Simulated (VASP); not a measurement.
# Ti3Al5 (P4/mmm) in VASP: further runs

Runs on Ti3Al5. Level: PBEsol. Tasks: single point.

Everything below comes from runs of VASP 6.6.1. Logs are shortened: lines on timing, memory, paths and dates and some standing lists are left out, and cuts for length are marked.

### Step 1. The cell of the first run

It takes space group P4/mmm (No. 123, tetragonal). Conventional cell: a = 3.883 Å, b = 3.883 Å, c = 8.712 Å, α = 90.00°, β = 90.00°, γ = 90.00°. Within 3.6 Å of Ti (site symmetry 4/mmm) lie 4 Ti at 2.75 Å and 8 Al at 2.90 Å. Ti (site symmetry 4/mmm) has 12 Al at 2.75 to 2.93 Å within 3.6 Å. Within 3.6 Å of Ti (site symmetry 4/mmm) lie 4 Ti at 2.75 Å and 8 Al at 2.90 Å. Al (site symmetry 2mm) has 6 Al at 2.75 to 2.93 Å and 6 Ti at 2.90 to 2.93 Å within 3.6 Å. Within 3.6 Å of Al (site symmetry 4/mmm) lie 4 Ti at 2.75 Å and 8 Al at 2.93 Å.

### Step 2. Single point, PBEsol (strain +0.000 along x and y, +0.050 along z)

File INCAR:

```
ALGO = Fast
EDIFF = 1E-6
ENCUT = 520
GGA = PS
ISIF = 2
ISMEAR = 0
LASPH = T
LCHARG = T
LELF = T
LREAL = F
LVHAR = T
LWAVE = F
NBANDS = 36
NELM = 100
PREC = Accurate
SIGMA = 0.15
```

File KPOINTS:

```
k-points
0
Gamma
  10 10 6
```

File POSCAR:

```
Ti3Al5
1.0
    3.8832951200      0.0000000000      0.0000000000
    0.0000000000      3.8832951200      0.0000000000
    0.0000000000      0.0000000000      8.7117292022
Ti Al
3 5
Direct
    0.0000000000      0.0000000000      0.5000000000
    0.5000000000      0.5000000000      0.0000000000
    0.5000000000      0.5000000000      0.5000000000
    0.0000000000      0.5000000000      0.2523516174
    0.0000000000      0.5000000000      0.7476483826
    0.5000000000      0.0000000000      0.2523516174
    0.5000000000      0.0000000000      0.7476483826
    0.0000000000      0.0000000000      0.0000000000
```

Potentials or basis: VASP PAW PBE potentials, release 64 (Ti_sv, Al).

The run is started by

```bash
$ cat potpaw_PBE.64/Ti_sv/POTCAR potpaw_PBE.64/Al/POTCAR > POTCAR
$ mpirun -np 1 vasp_std > vasp.out
```

OUTCAR:

```text
EDIFF = 1E-6
   ENCUT = 520
   GGA = PS
   ISIF = 2
   ISMEAR = 0
   LASPH = T
   LREAL = F
   NELM = 100
   PREC = Accurate

 ion  position               nearest neighbor table
   1  0.000  0.000  0.500-   3 2.75   3 2.75   3 2.75   3 2.75   7 2.90   4 2.90   4 2.90   5 2.90
                             5 2.90   6 2.90   7 2.90   6 2.90
   2  0.500  0.500  0.000-   8 2.75   8 2.75   8 2.75   8 2.75   4 2.93   6 2.93   7 2.93   5 2.93
                             4 2.93   5 2.93   6 2.93   7 2.93
   3  0.500  0.500  0.500-   1 2.75   1 2.75   1 2.75   1 2.75   7 2.90   4 2.90   6 2.90   7 2.90
                             5 2.90   4 2.90   5 2.90   6 2.90
   4  0.000  0.500  0.252-   6 2.75   6 2.75   6 2.75   6 2.75   3 2.90   3 2.90   1 2.90   1 2.90
                             2 2.93   2 2.93   8 2.93   8 2.93
   5  0.000  0.500  0.748-   7 2.75   7 2.75   7 2.75   7 2.75   3 2.90   3 2.90   1 2.90   1 2.90
                             2 2.93   2 2.93   8 2.93   8 2.93
   6  0.500  0.000  0.252-   4 2.75   4 2.75   4 2.75   4 2.75   3 2.90   1 2.90   1 2.90   3 2.90
                             2 2.93   2 2.93   8 2.93   8 2.93
   7  0.500  0.000  0.748-   5 2.75   5 2.75   5 2.75   5 2.75   3 2.90   1 2.90   1 2.90   3 2.90
                             2 2.93   2 2.93   8 2.93   8 2.93
   8  0.000  0.000  0.000-   2 2.75   2 2.75   2 2.75   2 2.75   7 2.93   4 2.93   4 2.93   5 2.93
                             5 2.93   6 2.93   7 2.93   6 2.93

  LATTYP: Found a simple tetragonal cell.
 ALAT       =     3.8832951200
 C/A-ratio  =     2.2433858187

  Lattice vectors:

 A1 = (   3.8832951200,   0.0000000000,   0.0000000000)
 A2 = (   0.0000000000,   3.8832951200,   0.0000000000)
 A3 = (   0.0000000000,   0.0000000000,   8.7117292022)

Analysis of symmetry for initial positions (statically):
=====================================================================
 Subroutine PRICEL returns:
 Original cell was already a primitive cell.

 Routine SETGRP: Setting up the symmetry group for a
 simple tetragonal supercell.

 Subroutine GETGRP returns: Found 16 space group operations
 (whereof 16 operations were pure point group operations)
 out of a pool of 16 trial point group operations.

The static configuration has the point symmetry D_4h.

Analysis of symmetry for dynamics (positions and initial velocities):
=====================================================================
 Subroutine PRICEL returns:
 Original cell was already a primitive cell.

 Routine SETGRP: Setting up the symmetry group for a
 simple tetragonal supercell.

 Subroutine GETGRP returns: Found 16 space group operations
 (whereof 16 operations were pure point group operations)
 out of a pool of 16 trial point group operations.

The dynamic configuration has the point symmetry D_4h.

 Subroutine INISYM returns: Found 16 space group operations
 (whereof 16 operations are pure point group operations),
 and found     1 'primitive' translations

----------------------------------------------------------------------------------------

                                     Primitive cell

  volume of cell :     131.3727

  direct lattice vectors                    reciprocal lattice vectors
     3.883295120  0.000000000  0.000000000     0.257513264  0.000000000  0.000000000
     0.000000000  3.883295120  0.000000000     0.000000000  0.257513264  0.000000000
     0.000000000  0.000000000  8.711729202     0.000000000  0.000000000  0.114787774

  length of vectors
     3.883295120  3.883295120  8.711729202     0.257513264  0.257513264  0.114787774

  position of ions in fractional coordinates (direct lattice)
     0.000000000  0.000000000  0.500000000
     0.500000000  0.500000000  0.000000000
     0.500000000  0.500000000  0.500000000
     0.000000000  0.500000000  0.252351617
     0.000000000  0.500000000  0.747648383
     0.500000000  0.000000000  0.252351617
     0.500000000  0.000000000  0.747648383
     0.000000000  0.000000000  0.000000000

  ion indices of the primitive-cell ions
   primitive index   ion index
                 1           1
                 2           2
                 3           3
                 4           4
                 5           5
                 6           6
                 7           7
                 8           8

----------------------------------------------------------------------------------------

 KPOINTS: k-points

Automatic generation of k-mesh.
 Grid dimensions read from file:
 generate k-points for:   10   10    6

 Generating k-lattice:

  Cartesian coordinates                     Fractional coordinates (reciprocal lattice)
     0.025751326  0.000000000  0.000000000     0.100000000  0.000000000  0.000000000
     0.000000000  0.025751326  0.000000000     0.000000000  0.100000000  0.000000000
     0.000000000  0.000000000  0.019131296     0.000000000  0.000000000  0.166666667

  Length of vectors
     0.025751326  0.025751326  0.019131296

  Shift w.r.t. Gamma in fractional coordinates (k-lattice)
     0.000000000  0.000000000  0.000000000

 Subroutine IBZKPT returns following result:
 ===========================================

 Found     84 irreducible k-points:

 Following reciprocal coordinates:
            Coordinates               Weight
  0.000000  0.000000  0.000000      1.000000
  0.100000  0.000000  0.000000      4.000000
  0.200000  0.000000  0.000000      4.000000
  0.300000  0.000000  0.000000      4.000000
  0.400000  0.000000  0.000000      4.000000
  0.500000  0.000000  0.000000      2.000000
[... 16 lines left out ...]
  0.100000  0.000000  0.166667      8.000000
  0.200000  0.000000  0.166667      8.000000
 [... further k-points ...]
   k-points           NKPTS =     84   k-points in BZ     NKDIM =     84   number of bands    NBANDS=     36
   number of dos      NEDOS =    301   number of ions     NIONS =      8
   total plane-waves  NPLWV =  63000
   dimension x,y,z NGX =    30 NGY =   30 NGZ =   70
   dimension x,y,z NGXF=    60 NGYF=   60 NGZF=  140
   ions per type =               3   5
   NGX,Y,Z   is equivalent  to a cutoff of  12.84, 12.84, 13.36 a.u.
   NGXF,Y,Z  is equivalent  to a cutoff of  25.69, 25.69, 26.72 a.u.
 SYSTEM =  unknown system
   PREC   = accura    normal or accurate (medium, high low for compatibility)
   ISTART =      0    job   : 0-new  1-cont  2-samecut
   ICHARG =      2    charge: 1-file 2-atom 10-const
   ISPIN  =      1    spin polarized calculation?
   LNONCOLLINEAR =      F non collinear calculations
   LSORBIT =      F    spin-orbit coupling
   LASPH  =      T    aspherical Exc in radial PAW
   ENCUT  =  520.0 eV  38.22 Ry    6.18 a.u.   7.22  7.22 16.20*2*pi/ulx,y,z
   NELM   =    100;   NELMIN=  2; NELMDL= -5     # of ELM steps
   EDIFF  = 0.1E-05   stopping-criterion for ELM
   LREAL  =      F    real-space projection
   EDIFFG = 0.1E-04   stopping-criterion for IOM
   NSW    =      0    number of steps for IOM
   IBRION =     -1    ionic relax: 0-MD 1-quasi-New 2-CG
   NFREE  =      0    steps in history (QN), initial steepest desc. (CG)
   ISIF   =      2    stress and relaxation
   ISYM   =      2    0-nonsym 1-usesym 2-fastsym
   POTIM  = 0.5000    time-step for ionic-motion
   TEBEG  =    0.0;   TEEND  =   0.0 temperature during run
   PSTRESS=    0.0 pullay stress
   NELECT =      51.0000    total number of electrons
   NUPDOWN=      -1.0000    fix difference up-down
   EMIN   =  10.00;   EMAX   =-10.00  energy-range for DOS
   EFERMI =   0.00;   METHOD = LEGACY
   ISMEAR =     0;   SIGMA  =   0.15  broadening in eV -4-tet -1-fermi 0-gaus
   EFERMI_NEDOS =   21; number of points for ismear=-14 and -15
   IALGO  =     68    algorithm
   IMIX   =      4    mixing-type and parameters
     AMIX     =   0.40;   BMIX     =  1.00
     AMIX_MAG =   1.60;   BMIX_MAG =  1.00
  volume/ion in A,a.u.               =      16.42       110.82
  Fermi-wavevector in a.u.,A,eV,Ry     =   1.194253  2.256812 19.405191  1.426241
  Thomas-Fermi vector in A             =   2.330248
   LORBIT       =      0    0 simple, 1 ext, 2 COOP (PROOUT), +10 PAW based schemes
   GGA     = PS    functional components
   LHFCALC =     F    Hartree Fock is set to
   AEXX    =    0.0000 exact exchange contribution
   IVDW    =     0    specifies the selected vdW correction
   LEPSILON=     F    determine dielectric tensor
   LRPA    =     F    only Hartree local field effects (RPA)
 non-spin polarized calculation
 RMM-DIIS sequential band-by-band and
 Gauss-broadening in eV      SIGMA  =   0.15
  energy-cutoff  :      520.00
  volume of cell :      131.37
 maximum number of plane-waves:      3562
 NGX is ok and might be reduce to    30

 number of electron      51.0000004 magnetization

 Free energy of the ion-electron system (eV)
  ---------------------------------------------------
  ext. energy  EPLUGINS =         0.00000000
  ---------------------------------------------------
  free energy    TOTEN  =       -48.54103267 eV

  energy without entropy =      -48.48938057  energy(sigma->0) =      -48.51520662

 E-fermi :   8.0380     XC(G=0): -10.8809

 val. band max:        8.0292852683   @ k =   0.1000   0.1000   0.5000
 cond. band min:       8.0461765191   @ k =   0.4000   0.1000   0.5000
 fundamental gap:      0.0168912508
 Fermi energy:         8.0379810882

 k-point     1 :       0.0000    0.0000    0.0000
  band No.  band energies     occupation
      1     -48.5124      2.00000
      2     -48.4077      2.00000
      3     -48.0586      2.00000
      4     -24.9398      2.00000
      5     -24.9029      2.00000
      6     -24.8905      2.00000
[... 28 lines left out ...]
     35      10.7869      0.00000
     36      11.6438      0.00000

 k-point     2 :       0.1000    0.0000    0.0000
  band No.  band energies     occupation
      1     -48.5123      2.00000
      2     -48.4059      2.00000
      3     -48.0603      2.00000
      4     -24.9384      2.00000
      5     -24.9026      2.00000
      6     -24.8927      2.00000
[... 28 lines left out ...]
     35      10.8819      0.00000
     36      11.5677      0.00000
[... 817 lines left out ...]
     35      10.5970      0.00000
     36      12.2028      0.00000

 k-point    24 :       0.2000    0.0000    0.1667
  band No.  band energies     occupation
      1     -48.5120      2.00000
      2     -48.4013      2.00000
      3     -48.0648      2.00000
      4     -24.9348      2.00000
      5     -24.9022      2.00000
      6     -24.8984      2.00000
[... 28 lines left out ...]
     35      11.0965      0.00000
     36      11.5930      0.00000

 [... further k-points ...]
[... 5 lines left out ...]
  --------------------------------------------------------------------------------------
  -------------------------------------------------------------------------------------
  Total       -2.1269241     -2.1269241     -7.8023692      0.0000000      0.0000000      0.0000000
  in kB      -25.9392495    -25.9392495    -95.1550663      0.0000000      0.0000000      0.0000000
  external PRESSURE =     -49.0111884 kB  Pullay stress =       0.0000000 kB

 VOLUME and BASIS-vectors are now :
 -----------------------------------------------------------------------------
  energy-cutoff  :      520.00
  volume of cell :      131.37
      direct lattice vectors                 reciprocal lattice vectors
     3.883295120  0.000000000  0.000000000     0.257513264  0.000000000  0.000000000
     0.000000000  3.883295120  0.000000000     0.000000000  0.257513264  0.000000000
     0.000000000  0.000000000  8.711729202     0.000000000  0.000000000  0.114787774

 POSITION                                       TOTAL-FORCE (eV/Angst)
 -----------------------------------------------------------------------------------
      0.00000      0.00000      4.35586         0.000000     -0.000000      0.000000
      1.94165      1.94165      0.00000         0.000000     -0.000000      0.000000
      1.94165      1.94165      4.35586         0.000000     -0.000000      0.000000
      0.00000      1.94165      2.19842        -0.000000      0.000000      0.046301
      0.00000      1.94165      6.51331         0.000000      0.000000     -0.046301
      1.94165      0.00000      2.19842         0.000000      0.000000      0.046301
      1.94165      0.00000      6.51331        -0.000000     -0.000000     -0.046301
      0.00000      0.00000      0.00000         0.000000     -0.000000      0.000000
 -----------------------------------------------------------------------------------
    total drift:                                0.000000      0.000000      0.000000

  FREE ENERGIE OF THE ION-ELECTRON SYSTEM (eV)
  ---------------------------------------------------
  free  energy   TOTEN  =       -48.5410326748 eV

  energy  without entropy=      -48.4893805689  energy(sigma->0) =      -48.51520662
```

Run time: 8.5 min. Hardware: 1 thread of AMD EPYC 9R45 (Zen 5), shared host; peak memory 0.42 GiB.

Results:

- Free energy: -48.5410 eV
- Pressure: -4.9 GPa
- Largest force: 0.046 eV/Å
- Band gap on the k mesh: zero (an odd number of electrons rules out a gap without spin polarisation)

Forces on the atoms (eV/Å):
```
Ti   0.000  0.000  0.000
Ti   0.000  0.000  0.000
Ti   0.000  0.000  0.000
Al   0.000  0.000  0.046
Al   0.000  0.000 -0.046
Al   0.000  0.000  0.046
Al   0.000  0.000 -0.046
Al   0.000  0.000  0.000
```

Caveat: the cell differs from its parent crystal (strain +0.000 along x and y, +0.050 along z); the stress differs along the axes, from -10 to -3 GPa; the PAW data sets were made with another functional, which shifts forces and pressure a little.

(Part 1 of 2 ends here.)
